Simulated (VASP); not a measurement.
Input of a VASP 6.6.1 run:

INCAR

```
SYSTEM = B48N47
  PREC = Accurate
  ENCUT = 520
  EDIFF = 1E-6
  ISMEAR = -1
  SIGMA = 0.05
  LREAL = Auto
  LASPH = .TRUE.
  NELM = 200
  ALGO = Normal
  ISIF = 2
  LWAVE = .FALSE.
  LCHARG = .TRUE.
  ISPIN = 2
  MAGMOM = 0 0 0 0 0 0 0 0 0 0 0 0.25 0 0.25 0 0 0 0 0 0.25 0 0 0 0 0 0 0 0 0 0 0 0 0 0 0 0 0 0 0 0 0.25 0 0 0 0 0 0 0 0 0 0 0 0 0 0 0 0 0 0 0 0 0 0 0 0 0 0 0 0 0 0 0 0 0 0 0 0 0 0 0 0 0 0 0 0 0 0 0 0 0 0 0 0 0 0
  LORBIT = 11
  GGA = PS
  LELF = .TRUE.
  LVHAR = .TRUE.
  ISYM = -1
  NBANDS = 246
  GGA_COMPAT = .FALSE.
```

KPOINTS

```
explicit points
1
Reciprocal
  0.25000000   0.25000000   0.25000000 1
```

File POSCAR:

```
B48N47
1.0
    7.6229900000      0.0000000000      0.0000000000
    0.0000000000      8.8022710000      0.0000000000
    0.0000000000      0.0000000000      8.4065820000
B N
48 47
Direct
    0.0003070000      0.1667340000      0.0005170000
    0.9994960000      0.1660020000      0.5004540000
    0.3336660000      0.1669480000      0.0010540000
    0.3330640000      0.1662730000      0.5008910000
    0.1668430000      0.4167290000      0.0012060000
    0.1648650000      0.4160360000      0.5010790000
    0.0009210000      0.6667730000      0.9998960000
    0.9989510000      0.6668350000      0.5002090000
    0.6668980000      0.1670600000      0.0007970000
    0.6646490000      0.1680100000      0.5007260000
    0.5006700000      0.4173000000      0.0007610000
    0.4920870000      0.4179380000      0.5080210000
    0.3345860000      0.6667740000      0.0006120000
    0.3300870000      0.6605020000      0.5081400000
    0.1674230000      0.9166910000      0.0007700000
    0.1674900000      0.9144990000      0.5006320000
    0.8336650000      0.4168010000      0.0000220000
    0.8313020000      0.4167800000      0.4999020000
    0.6691820000      0.6677890000      0.9972210000
    0.6641590000      0.6652060000      0.4924060000
    0.5005600000      0.9169100000      0.9999380000
    0.4997680000      0.9151840000      0.4999570000
    0.8338910000      0.9170380000      0.9993470000
    0.8329710000      0.9163420000      0.4998880000
    0.1675790000      0.0833560000      0.2506000000
    0.1662940000      0.0828820000      0.7505500000
    0.0003890000      0.3336280000      0.2504920000
    0.9992520000      0.3329690000      0.7505350000
    0.5004860000      0.0837550000      0.2503960000
    0.4995780000      0.0831770000      0.7504490000
    0.3345940000      0.3352010000      0.2513530000
    0.3320060000      0.3327900000      0.7519500000
    0.1697180000      0.5834560000      0.2510120000
    0.1652640000      0.5826410000      0.7515920000
    0.0010900000      0.8335720000      0.2497800000
    0.9995550000      0.8329500000      0.7499910000
    0.8336010000      0.0841730000      0.2501490000
    0.8327850000      0.0831460000      0.7500580000
    0.6661230000      0.3354270000      0.2515090000
    0.6660920000      0.3330590000      0.7510710000
    0.5099700000      0.5880120000      0.2437880000
    0.4989520000      0.5828770000      0.7509080000
    0.3354890000      0.8319140000      0.2514230000
    0.3328450000      0.8330980000      0.7510670000
    0.8354560000      0.5839460000      0.2481940000
    0.8320650000      0.5827210000      0.7481030000
    0.6683260000      0.8341250000      0.2481090000
    0.6656480000      0.8327800000      0.7479380000
    0.0007340000      0.1669670000      0.1877360000
    0.9995610000      0.1661900000      0.6875770000
    0.3342410000      0.1676550000      0.1881930000
    0.3327200000      0.1663600000      0.6879850000
    0.1676270000      0.4170950000      0.1882310000
    0.1655330000      0.4161260000      0.6883120000
    0.0027450000      0.6668770000      0.1871830000
    0.9989390000      0.6663030000      0.6868300000
    0.6669970000      0.1677800000      0.1881950000
    0.6659880000      0.1667290000      0.6876060000
    0.5017280000      0.4192690000      0.1892710000
    0.4982950000      0.4156620000      0.6902740000
    0.3373190000      0.6665590000      0.1892600000
    0.3313350000      0.6659730000      0.6902480000
    0.1682910000      0.9165440000      0.1881330000
    0.1664940000      0.9160560000      0.6875350000
    0.8341880000      0.4172200000      0.1871420000
    0.8324720000      0.4162470000      0.6871070000
    0.6720000000      0.6690770000      0.1822750000
    0.6636410000      0.6651340000      0.6829540000
    0.5011770000      0.9170530000      0.1871550000
    0.4994490000      0.9163520000      0.6870300000
    0.8346120000      0.9177160000      0.1867700000
    0.8328100000      0.9162450000      0.6865520000
    0.1671170000      0.0821020000      0.4377580000
    0.1669050000      0.0833270000      0.9379040000
    0.9985720000      0.3327540000      0.4376910000
    0.0000790000      0.3332780000      0.9377380000
    0.4993370000      0.0831030000      0.4376750000
    0.5001170000      0.0836000000      0.9376820000
    0.3319980000      0.3347990000      0.4386000000
    0.3333000000      0.3335040000      0.9387480000
    0.1671770000      0.5820720000      0.4383460000
    0.1671330000      0.5832440000      0.9383030000
    0.0001120000      0.8329680000      0.4371360000
    0.0005200000      0.8334210000      0.9371890000
    0.8321440000      0.0839510000      0.4373990000
    0.8334510000      0.0835820000      0.9373210000
    0.6623190000      0.3380600000      0.4384610000
    0.6668950000      0.3334750000      0.9380300000
    0.5010400000      0.5837680000      0.9372060000
    0.3363160000      0.8278950000      0.4384460000
    0.3338150000      0.8335180000      0.9380050000
    0.8313950000      0.5826580000      0.4352400000
    0.8341380000      0.5833290000      0.9354250000
    0.6655090000      0.8317780000      0.4352800000
    0.6671460000      0.8338120000      0.9352150000
```

Potentials or basis: VASP PAW PBE potentials, release 64 (B, N).

Launch:

```sh
$ cat potpaw_PBE.64/B/POTCAR potpaw_PBE.64/N/POTCAR > POTCAR
$ mpirun -np 1 vasp_std > vasp.out
```

Task: Predict the net moment.

Result: 1.00 μB per cell.

Task: Predict the largest force.

Result: 0.041 eV/Å.

Task: Predict the pressure.

Result: -0.2 GPa.

Forces in eV/Å, atoms in the order of the input:
```
B   -0.003 -0.003 -0.001
B    0.000  0.000 -0.001
B   -0.003 -0.004  0.002
B   -0.001  0.007 -0.005
B   -0.002 -0.002  0.001
B    0.001 -0.004 -0.003
B   -0.004 -0.003  0.001
B    0.007  0.001  0.002
B   -0.001 -0.002  0.005
B    0.002  0.006  0.000
B   -0.002  0.001  0.006
B   -0.002  0.015 -0.021
B    0.001  0.004  0.008
B    0.021 -0.012 -0.020
B    0.000 -0.001  0.001
B    0.008 -0.002  0.000
B    0.002  0.000  0.005
B    0.002  0.000  0.002
B   -0.003 -0.001  0.001
B   -0.008 -0.004  0.001
B    0.000 -0.004  0.007
B    0.000  0.001  0.005
B    0.004 -0.004  0.007
B    0.002  0.004  0.000
B    0.000  0.008  0.000
B   -0.002  0.003  0.000
B   -0.001  0.000  0.000
B   -0.002  0.000  0.000
B    0.000  0.002  0.002
B   -0.003 -0.002  0.005
B    0.005  0.000  0.000
B   -0.008 -0.004  0.004
B    0.003  0.000  0.004
B   -0.007 -0.005 -0.001
B    0.003 -0.002  0.002
B   -0.002 -0.002  0.004
B    0.001  0.007  0.002
B   -0.002  0.002  0.004
B   -0.004  0.003  0.002
B    0.001 -0.002  0.002
B   -0.014 -0.003  0.038
B    0.001  0.000  0.002
B   -0.002  0.000  0.008
B   -0.001  0.005  0.003
B    0.006 -0.005  0.006
B    0.001 -0.001  0.007
B    0.001  0.003  0.006
B    0.000 -0.001  0.010
N    0.003  0.005 -0.001
N    0.001 -0.002  0.003
N   -0.001  0.003 -0.001
N    0.003 -0.001 -0.002
N   -0.002 -0.003 -0.002
N    0.009  0.010  0.005
N   -0.001  0.004 -0.003
N    0.000  0.004  0.004
N    0.001  0.003 -0.003
N    0.005 -0.004 -0.006
N    0.000 -0.007  0.000
N    0.001  0.009  0.004
N   -0.008  0.001 -0.006
N    0.011  0.001 -0.002
N    0.002 -0.002  0.000
N   -0.005 -0.003  0.003
N    0.003  0.002  0.000
N   -0.002  0.004 -0.002
N    0.011 -0.002 -0.001
N   -0.004  0.001 -0.013
N    0.001  0.002 -0.008
N    0.006  0.001 -0.005
N   -0.001 -0.002 -0.001
N    0.002 -0.005 -0.006
N   -0.002 -0.002  0.002
N    0.002 -0.002 -0.002
N   -0.007  0.006 -0.005
N    0.003  0.003 -0.001
N    0.000 -0.007  0.002
N    0.005  0.002 -0.003
N   -0.002 -0.016 -0.005
N    0.002  0.007 -0.002
N   -0.002 -0.003 -0.007
N   -0.003 -0.003 -0.001
N   -0.007  0.001 -0.005
N    0.002  0.002 -0.005
N   -0.005 -0.003  0.001
N   -0.001  0.002 -0.006
N    0.000 -0.007 -0.010
N   -0.001 -0.002  0.000
N    0.004  0.003 -0.002
N   -0.006  0.003 -0.006
N   -0.003 -0.002 -0.001
N   -0.009 -0.001 -0.003
N    0.002  0.004 -0.004
N    0.002  0.000 -0.002
N   -0.002 -0.002 -0.006
```

Caveat: the PAW data sets were made with another functional, which shifts forces and pressure a little.

Run time: the PBEsol single point behind this (95 atoms in its input) took 15 min (wall time) on one MPI rank of AMD EPYC 7R43 (Zen 3). The host was shared, so the time is rough.
